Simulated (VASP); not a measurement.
# SnC2 (I4/mmm) in VASP: a series of runs

Runs on SnC2. Level: PBE. Tasks: single point, relaxation of cell and atoms.

All numbers are computed with VASP 6.6.1; they aren't measurements. Logs are shortened: lines on timing, memory, paths and dates and some standing lists are left out, and cuts for length are marked.

## (1) The cell of the first run

Symmetry: I4/mmm, No. 139, tetragonal system. The conventional cell has a = 3.942 Å, b = 3.942 Å, c = 6.484 Å, α = 90.00°, β = 90.00°, γ = 90.00°. Sn (site symmetry 4/mmm) has 10 C at 2.61 to 2.86 Å within 3.4 Å. Within 1.7 Å of C (site symmetry 4mm) lie 1 C at 1.27 Å.

## (2) Single point, PBE

File INCAR:

```
ALGO = Normal
EDIFF = 1E-6
ENCUT = 520
GGA = PE
ISIF = 2
ISMEAR = 0
LASPH = T
LCHARG = T
LELF = T
LREAL = F
LVHAR = T
LWAVE = F
NBANDS = 18
NELM = 100
PREC = Accurate
SIGMA = 0.01
```

File KPOINTS:

```
k-points
0
Gamma
  10 10 10
```

File POSCAR:

```
SnC2
1.0
   -1.9708068366      1.9708068366      3.2417870536
    1.9708068366     -1.9708068366      3.2417870536
    1.9708068366      1.9708068366     -3.2417870536
Sn C
1 2
Direct
    0.0000000000      0.0000000000      0.0000000000
    0.5977151014      0.5977151014      0.0000000000
    0.4022848986      0.4022848986      0.0000000000
```

Potentials or basis: VASP PAW PBE potentials, release 64 (Sn_d, C).

On the command line:

```sh
cat potpaw_PBE.64/Sn_d/POTCAR potpaw_PBE.64/C/POTCAR > POTCAR
mpirun -np 1 vasp_std > vasp.out
```

OUTCAR:

```text
EDIFF = 1E-6
   ENCUT = 520
   GGA = PE
   ISIF = 2
   ISMEAR = 0
   LASPH = T
   LREAL = F
   NELM = 100
   PREC = Accurate

 ion  position               nearest neighbor table
   1  0.000  0.000  0.000-   2 2.61   3 2.61   2 2.86   3 2.86   2 2.86   2 2.86   2 2.86   3 2.86
                             3 2.86   3 2.86
   2  0.598  0.598  0.000-   3 1.27   1 2.61   1 2.86   1 2.86   1 2.86   1 2.86
   3  0.402  0.402  0.000-   2 1.27   1 2.61   1 2.86   1 2.86   1 2.86   1 2.86

  LATTYP: Found a body centered tetragonal cell.
 ALAT       =     3.9416136732
 C/A-ratio  =     1.6449034951

  Lattice vectors:

 A1 = (  -1.9708068366,   1.9708068366,   3.2417870536)
 A2 = (   1.9708068366,  -1.9708068366,   3.2417870536)
 A3 = (   1.9708068366,   1.9708068366,  -3.2417870536)

Analysis of symmetry for initial positions (statically):
=====================================================================
 Subroutine PRICEL returns:
 Original cell was already a primitive cell.

 Routine SETGRP: Setting up the symmetry group for a
 body centered tetragonal supercell.

 Subroutine GETGRP returns: Found 16 space group operations
 (whereof 16 operations were pure point group operations)
 out of a pool of 16 trial point group operations.

The static configuration has the point symmetry D_4h.

Analysis of symmetry for dynamics (positions and initial velocities):
=====================================================================
 Subroutine PRICEL returns:
 Original cell was already a primitive cell.

 Routine SETGRP: Setting up the symmetry group for a
 body centered tetragonal supercell.

 Subroutine GETGRP returns: Found 16 space group operations
 (whereof 16 operations were pure point group operations)
 out of a pool of 16 trial point group operations.

The dynamic configuration has the point symmetry D_4h.

 Subroutine INISYM returns: Found 16 space group operations
 (whereof 16 operations are pure point group operations),
 and found     1 'primitive' translations

----------------------------------------------------------------------------------------

                                     Primitive cell

  volume of cell :      50.3654

  direct lattice vectors                    reciprocal lattice vectors
    -1.970806837  1.970806837  3.241787054     0.000000000  0.253703199  0.154235917
     1.970806837 -1.970806837  3.241787054     0.253703199  0.000000000  0.154235917
     1.970806837  1.970806837 -3.241787054     0.253703199  0.253703199  0.000000000

  length of vectors
     4.275200870  4.275200870  4.275200870     0.296907446  0.296907446  0.358790506

  position of ions in fractional coordinates (direct lattice)
     0.000000000  0.000000000  0.000000000
     0.597715101  0.597715101  0.000000000
     0.402284899  0.402284899  0.000000000

  ion indices of the primitive-cell ions
   primitive index   ion index
                 1           1
                 2           2
                 3           3

----------------------------------------------------------------------------------------

 KPOINTS: k-points

Automatic generation of k-mesh.
 Grid dimensions read from file:
 generate k-points for:   10   10   10

 Generating k-lattice:

  Cartesian coordinates                     Fractional coordinates (reciprocal lattice)
     0.000000000  0.025370320  0.015423592     0.100000000  0.000000000  0.000000000
     0.025370320  0.000000000  0.015423592     0.000000000  0.100000000  0.000000000
     0.025370320  0.025370320  0.000000000     0.000000000  0.000000000  0.100000000

  Length of vectors
     0.029690745  0.029690745  0.035879051

  Shift w.r.t. Gamma in fractional coordinates (k-lattice)
     0.000000000  0.000000000  0.000000000

 Subroutine IBZKPT returns following result:
 ===========================================

 Found    102 irreducible k-points:

 Following reciprocal coordinates:
            Coordinates               Weight
  0.000000  0.000000  0.000000      1.000000
  0.100000 -0.000000  0.000000      8.000000
  0.200000 -0.000000  0.000000      8.000000
  0.300000  0.000000  0.000000      8.000000
  0.400000 -0.000000  0.000000      8.000000
  0.500000  0.000000  0.000000      4.000000
[... 16 lines left out ...]
  0.300000  0.300000  0.000000      8.000000
  0.400000  0.300000  0.000000     16.000000
 [... further k-points ...]
   k-points           NKPTS =    102   k-points in BZ     NKDIM =    102   number of bands    NBANDS=     18
   number of dos      NEDOS =    301   number of ions     NIONS =      3
   total plane-waves  NPLWV =  32768
   dimension x,y,z NGX =    32 NGY =   32 NGZ =   32
   dimension x,y,z NGXF=    64 NGYF=   64 NGZF=   64
   ions per type =               1   2
   NGX,Y,Z   is equivalent  to a cutoff of  12.44, 12.44, 12.44 a.u.
   NGXF,Y,Z  is equivalent  to a cutoff of  24.89, 24.89, 24.89 a.u.
 SYSTEM =  unknown system
   PREC   = accura    normal or accurate (medium, high low for compatibility)
   ISTART =      0    job   : 0-new  1-cont  2-samecut
   ICHARG =      2    charge: 1-file 2-atom 10-const
   ISPIN  =      1    spin polarized calculation?
   LNONCOLLINEAR =      F non collinear calculations
   LSORBIT =      F    spin-orbit coupling
   LASPH  =      T    aspherical Exc in radial PAW
   ENCUT  =  520.0 eV  38.22 Ry    6.18 a.u.   7.95  7.95  7.95*2*pi/ulx,y,z
   NELM   =    100;   NELMIN=  2; NELMDL= -5     # of ELM steps
   EDIFF  = 0.1E-05   stopping-criterion for ELM
   LREAL  =      F    real-space projection
   EDIFFG = 0.1E-04   stopping-criterion for IOM
   NSW    =      0    number of steps for IOM
   IBRION =     -1    ionic relax: 0-MD 1-quasi-New 2-CG
   NFREE  =      0    steps in history (QN), initial steepest desc. (CG)
   ISIF   =      2    stress and relaxation
   ISYM   =      2    0-nonsym 1-usesym 2-fastsym
   POTIM  = 0.5000    time-step for ionic-motion
   TEBEG  =    0.0;   TEEND  =   0.0 temperature during run
   PSTRESS=    0.0 pullay stress
   NELECT =      22.0000    total number of electrons
   NUPDOWN=      -1.0000    fix difference up-down
   EMIN   =  10.00;   EMAX   =-10.00  energy-range for DOS
   EFERMI =   0.00;   METHOD = LEGACY
   ISMEAR =     0;   SIGMA  =   0.01  broadening in eV -4-tet -1-fermi 0-gaus
   EFERMI_NEDOS =   21; number of points for ismear=-14 and -15
   IALGO  =     38    algorithm
   IMIX   =      4    mixing-type and parameters
     AMIX     =   0.40;   BMIX     =  1.00
     AMIX_MAG =   1.60;   BMIX_MAG =  1.00
  volume/ion in A,a.u.               =      16.79       113.29
  Fermi-wavevector in a.u.,A,eV,Ry     =   1.242143  2.347310 20.992684  1.542919
  Thomas-Fermi vector in A             =   2.376510
   LORBIT       =      0    0 simple, 1 ext, 2 COOP (PROOUT), +10 PAW based schemes
   GGA     = PE    functional components
   LHFCALC =     F    Hartree Fock is set to
   AEXX    =    0.0000 exact exchange contribution
   IVDW    =     0    specifies the selected vdW correction
   LEPSILON=     F    determine dielectric tensor
   LRPA    =     F    only Hartree local field effects (RPA)
 non-spin polarized calculation
 Gauss-broadening in eV      SIGMA  =   0.01
  energy-cutoff  :      520.00
  volume of cell :       50.37
 maximum number of plane-waves:      1375
   NGX = 15   NGY = 15   NGZ = 15

 number of electron      21.9999995 magnetization

 Free energy of the ion-electron system (eV)
  ---------------------------------------------------
  ext. energy  EPLUGINS =         0.00000000
  ---------------------------------------------------
  free energy    TOTEN  =       -18.13451703 eV

  energy without entropy =      -18.13451703  energy(sigma->0) =      -18.13451703

 E-fermi :   5.8010     XC(G=0):  -9.8851

 val. band max:        5.7454290263   @ k =  -0.1000   0.1000   0.1000
 cond. band min:       6.2348349696   @ k =   0.5000   0.5000   0.0000
 fundamental gap:      0.4894059433
 Fermi energy:         5.8009714755

 k-point     1 :       0.0000    0.0000    0.0000
  band No.  band energies     occupation
      1     -15.9616      2.00000
      2     -15.9271      2.00000
      3     -15.8850      2.00000
      4     -15.8850      2.00000
      5     -15.8667      2.00000
      6      -9.6878      2.00000
[... 10 lines left out ...]
     17      12.4866      0.00000
     18      14.2678      0.00000

 k-point     2 :       0.1000   -0.0000    0.0000
  band No.  band energies     occupation
      1     -15.9597      2.00000
      2     -15.9284      2.00000
      3     -15.8852      2.00000
      4     -15.8841      2.00000
      5     -15.8660      2.00000
      6      -9.6418      2.00000
[... 10 lines left out ...]
     17      12.7626      0.00000
     18      14.7803      0.00000

 k-point     3 :       0.2000   -0.0000    0.0000
  band No.  band energies     occupation
      1     -15.9549      2.00000
      2     -15.9317      2.00000
      3     -15.8860      2.00000
      4     -15.8816      2.00000
      5     -15.8637      2.00000
      6      -9.5161      2.00000
[... 10 lines left out ...]
     17      13.2614      0.00000
     18      15.9090      0.00000

 k-point     4 :       0.3000    0.0000    0.0000
  band No.  band energies     occupation
      1     -15.9495      2.00000
      2     -15.9358      2.00000
      3     -15.8874      2.00000
      4     -15.8785      2.00000
      5     -15.8600      2.00000
      6      -9.3493      2.00000
[... 375 lines left out ...]
      4     -15.8810      2.00000
      5     -15.8595      2.00000
      6      -9.4320      2.00000
[... 10 lines left out ...]
     17      15.4365      0.00000
     18      15.9008      0.00000

 k-point    23 :       0.3000    0.3000    0.0000
  band No.  band energies     occupation
      1     -15.9528      2.00000
      2     -15.9342      2.00000
      3     -15.8848      2.00000
      4     -15.8787      2.00000
      5     -15.8575      2.00000
      6      -9.0379      2.00000
[... 10 lines left out ...]
     17      15.9323      0.00000
     18      16.0592      0.00000

 k-point    24 :       0.4000    0.3000    0.0000
  band No.  band energies     occupation
      1     -15.9598      2.00000
      2     -15.9284      2.00000
      3     -15.8885      2.00000
      4     -15.8766      2.00000
      5     -15.8545      2.00000
      6      -8.9671      2.00000
[... 10 lines left out ...]
     17      16.2452      0.00000
     18      17.0272      0.00000

 [... further k-points ...]

------------------------ aborting loop because EDIFF is reached ----------------------------------------

  FORCE on cell =-STRESS in cart. coord.  units (eV):
  Direction    XX          YY          ZZ          XY          YZ          ZX
  --------------------------------------------------------------------------------------
  -------------------------------------------------------------------------------------
  Total        1.5620853      1.5620853      1.7025157      0.0000000      0.0000000      0.0000000
  in kB       49.6915714     49.6915714     54.1588097      0.0000000      0.0000000      0.0000000
  external PRESSURE =      51.1806508 kB  Pullay stress =       0.0000000 kB

 VOLUME and BASIS-vectors are now :
 -----------------------------------------------------------------------------
  energy-cutoff  :      520.00
  volume of cell :       50.37
      direct lattice vectors                 reciprocal lattice vectors
    -1.970806837  1.970806837  3.241787054     0.000000000  0.253703199  0.154235917
     1.970806837 -1.970806837  3.241787054     0.253703199  0.000000000  0.154235917
     1.970806837  1.970806837 -3.241787054     0.253703199  0.253703199  0.000000000

 POSITION                                       TOTAL-FORCE (eV/Angst)
 -----------------------------------------------------------------------------------
      0.00000      0.00000      0.00000         0.000000      0.000000     -0.000000
      0.00000      0.00000      3.87533        -0.000000     -0.000000      0.110839
      0.00000      0.00000      2.60824         0.000000      0.000000     -0.110839
 -----------------------------------------------------------------------------------
    total drift:                               -0.000000     -0.000000     -0.000000

  FREE ENERGIE OF THE ION-ELECTRON SYSTEM (eV)
  ---------------------------------------------------
  free  energy   TOTEN  =       -18.1345170333 eV

  energy  without entropy=      -18.1345170333  energy(sigma->0) =      -18.13451703
```

Run time: 36 s. Hardware: 1 thread of Intel Xeon Platinum 8488C (Sapphire Rapids), shared host; peak memory 0.23 GiB.

What came out:

```
Free energy            : -18.1345 eV
Pressure               : 5.1 GPa
Largest force          : 0.111 eV/Å
Band gap on the k mesh : 0.49 eV (least direct gap 1.28 eV)
```

Forces in eV/Å, atoms in the order of the input:
```
Sn   0.000  0.000  0.000
C    0.000  0.000  0.111
C    0.000  0.000 -0.111
```

Levels at points of the mesh, in eV from the valence-band top:
```
           k point  band 8  band 9  band 10  band 11  band 12  band 13  band 14  band 15
(0.00, 0.00, 0.00)   -4.91   -3.67    -3.67    -0.30     2.39     2.39     2.84     4.79
(0.50, 0.00, 0.00)   -4.66   -4.49    -3.49    -0.68     0.77     1.86     2.29     4.74
(0.50, 0.50, 0.00)   -6.26   -6.13    -4.87    -1.10     0.49     4.18     4.24     4.39
(0.50, 0.50, 0.50)   -6.08   -4.62    -4.62    -1.77     4.23     4.83     4.83     5.05
```

Caveat: the cell stands under pressure; spin-orbit coupling is left out, which moves the levels of the heavy elements. A k mesh can miss the band edges.

## (3) Single point, PBE

This run uses another cell than the first one, of 18.21 Å³/atom.

File INCAR:

```
PREC = Accurate ; ENCUT = 520
EDIFF = 1E-6 ; ISMEAR = 0
SIGMA = 0.01 ; LREAL = F
LASPH = T ; NELM = 60
ALGO = Normal ; ISIF = 2
LWAVE = F ; LCHARG = T
GGA = PE ; LELF = T
LVHAR = T ; NBANDS = 18
```

File KPOINTS:

```
regular mesh
0
Gamma
  10 10 10
```

File POSCAR:

```
SnC2
1.0
   -2.0350734218      2.0350734218      3.2980090494
    2.0350734218     -2.0350734218      3.2980090494
    2.0350734218      2.0350734218     -3.2980090494
Sn C
1 2
Direct
    0.0000000000      0.0000000000      0.0000000000
    0.5962717217      0.5962717217      0.0000000000
    0.4037282783      0.4037282783      0.0000000000
```

Potentials or basis: VASP PAW PBE potentials, release 64 (Sn_d, C).

On the command line:

```sh
cat potpaw_PBE.64/Sn_d/POTCAR potpaw_PBE.64/C/POTCAR > POTCAR
mpirun -np 1 vasp_std > vasp.out
```

Run time: 58 s. Hardware: 1 thread of Intel Xeon Platinum 8488C (Sapphire Rapids), shared host; peak memory 0.26 GiB.

Results (log left out):

```
Free energy            : -18.1975 eV
Pressure               : 0.1 GPa
Largest force          : 0.110 eV/Å
Band gap on the k mesh : 0.94 eV (least direct gap 1.70 eV)
```

Forces in eV/Å, atoms in the order of the input:
```
Sn   0.000  0.000  0.000
C    0.000  0.000  0.110
C    0.000  0.000 -0.110
```

Stress tensor (GPa, compression positive):
```
-0.04  0.00  0.00
 0.00 -0.04  0.00
 0.00  0.00  0.38
```

Levels at points of the mesh, in eV from the valence-band top:
| k point | band 9 | band 10 | band 11 | band 12 | band 13 | band 14 |
| --- | --- | --- | --- | --- | --- | --- |
| (0.00, 0.00, 0.00) | -3.15 | -3.15 | -0.23 | 2.86 | 2.86 | 3.02 |
| (0.50, 0.00, 0.00) | -3.92 | -3.02 | -0.79 | 0.94 | 2.03 | 2.69 |
| (0.50, 0.50, 0.00) | -5.50 | -4.21 | -0.90 | 1.11 | 3.96 | 4.15 |
| (0.50, 0.50, 0.50) | -4.04 | -4.04 | -1.44 | 4.55 | 4.76 | 4.86 |

Caveat: spin-orbit coupling is left out, which moves the levels of the heavy elements.

(Continued in part 2 of 2.)
